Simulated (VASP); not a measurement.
Input of a VASP 6.6.1 run:

The input INCAR:

```
ALGO = Normal
EDIFF = 1E-8
ENCUT = 400
GGA_COMPAT = F
ISIF = 2
ISMEAR = -1
LASPH = T
LCHARG = F
LEFG = T
LREAL = F
LWAVE = F
NBANDS = 11
NELM = 120
PREC = Accurate
SIGMA = 0.08
```

The input KPOINTS:

```
k-points
0
Gamma
  12 12 12
```

Contents of POSCAR:

```
Si
1.0
    0.0000000000      2.7697794000      2.7154700000
    2.7697794000      0.0000000000      2.7154700000
    2.7697794000      2.7697794000      0.0000000000
Si
2
Direct
    0.5000000000      0.5000000000      0.5000000000
    0.7500000000      0.7500000000      0.7500000000
```

Potentials or basis: VASP PAW LDA potentials, release 64 (Si).

Launch:

```console
$ cat potpaw_LDA.64/Si/POTCAR > POTCAR
$ mpirun -np 1 vasp_std > vasp.out
```

Question: What does it give for the band gap on the k mesh?

Answer: 0.33 eV (least direct gap 2.35 eV).

Question: What does it give for the pressure?

Answer: -4.8 GPa.

Stress tensor (GPa, compression positive):
```
-5.36  0.00  0.00
 0.00 -5.36  0.00
 0.00  0.00 -3.54
```

Caveat: the cell differs from its parent crystal (equal xx and yy strain of +2 %); the cell stands under tension; without QUAD_EFG the Cq values of the log hold for a quadrupole moment of 1 mb, not for the nuclei. A k mesh can miss the band edges.

The VASP run behind this (2 atoms in its input) needed 84 s on one MPI rank of Intel Xeon 8481C. The host was shared with other jobs, which can slow a run.
